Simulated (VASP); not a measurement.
A run of VASP 6.6.1 is set up as follows.

The input INCAR:

```
SYSTEM = TaV
PREC     = Accurate       ! precision mode
ENCUT    = 520            ! plane-wave cutoff, eV
EDIFF    = 1E-6           ! SCF threshold, eV
ISMEAR   = 0              ! smearing method
SIGMA    = 0.1            ! smearing width, eV
LREAL    = .False.        ! projectors in reciprocal space
LASPH    = .True.         ! aspherical terms in the spheres
NELM     = 100            ! most SCF steps
ALGO     = Fast           ! electronic algorithm
ISIF     = 2              ! what is computed and relaxed
LWAVE    = .False.        ! write WAVECAR
LCHARG   = .False.        ! write CHGCAR
GGA      = PE             ! functional
NBANDS   = 45             ! bands
```

The input KPOINTS:

```
Automatic mesh
0
Gamma
  12 12 10
  0 0 0
```

The input POSCAR:

```
TaV
1.0
    5.6583715523      0.0000000000      0.0000000000
   -2.8291857762      4.9002935083      0.0000000000
    0.0000000000      0.0000000000      4.1985972646
Ta V
3 3
Direct
    0.5000000000      0.0000000000      0.0000000000
    0.5000000000      0.5000000000      0.0000000000
    0.0000000000      0.5000000000      0.0000000000
    0.0000000000      0.0000000000      0.0000000000
    0.3333333333      0.6666666667      0.5000000000
    0.6666666667      0.3333333333      0.5000000000
```

Potentials or basis: VASP PAW PBE potentials, release 64 (Ta_pv, V_sv).

The run is started by

```console
$ cat potpaw_PBE.64/Ta_pv/POTCAR potpaw_PBE.64/V_sv/POTCAR > POTCAR
$ mpirun -np 1 vasp_std > vasp.out
```

(1) Estimate the pressure.

(2) Predict the band gap on the k mesh.

Results:

(1) 0.1 GPa.

(2) zero (bands 36 and 37 overlap by 1.31 eV).

Caveat: spin-orbit coupling is left out, which moves the levels of the heavy elements.

Run time: the PBE single point behind this (6 atoms in its input) took 28 min of wall time on one MPI rank of Intel Xeon (Emerald Rapids). The host was shared, so the time is rough.
